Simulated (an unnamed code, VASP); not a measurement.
## One calculation of Sc2SnSe5, two programs

```
Sc Sn Se
1.0
     6.03000   -2.70500    0.00000
     6.03000    2.70500    0.00000
    -6.02838    0.00000    6.03162
Sc Sn Se
2 1 5
Direct
  0.40000 0.40000 0.20000
  0.60000 0.60000 0.80000
  0.00000 0.00000 0.00000
  0.10000 0.10000 0.80000
  0.90000 0.90000 0.20000
  0.30000 0.30000 0.40000
  0.70000 0.70000 0.60000
  0.50000 0.50000 0.00000
```

Change from the starting cell: built by hand: ordered vacancy rock salt (C2/m, No. 12).

Alike in both runs: task relaxation of cell and atoms; functional PBE; k mesh 3 × 3 × 2; occupations gaussian, width 0.15 eV; no spin polarisation.

|  | VASP | unnamed code |
| --- | --- | --- |
| version | VASP 6.6.1 | unnamed code |
| potentials or method | VASP PAW PBE potentials, release 64 (Sc_sv, Sn_d, Se) | scalar-relativistic, plane waves, PAW |
| plane-wave cutoff (eV) | 600 | 420 |
| valence electrons in the cell | 66 | 116 |

```csv
,VASP,unnamed code,unnamed code less VASP
"gap on the k mesh at the Fermi level, each at its own relaxed structure (eV)",0.26,0.30,+0.040
relaxed volume (Å³/atom),26.91,26.94,+0.039
relaxed length of the cell vector where the two differ most in proportion (Å),8.860,8.936,+0.0759
```

VASP's potentials hold 66 valence electrons a cell and the unnamed code's 116, so a difference there can come from the potentials and not from the codes.

The k mesh is coarse, so the values compare programs but aren't converged.

Run times:

- unnamed code: 28 s of wall time on 1 thread of an Intel Xeon 6975P-C (Granite Rapids), started by `dft run input.yaml --threads 1 --pin off --max-ram 2560MiB --backend cpu --events-out ev --progress --plain --runs-dir out`.

Each time is that of a single run on a shared host, so it is rough. The unnamed code's time covers its whole relaxation, of 6 steps. The unnamed code was a development build.
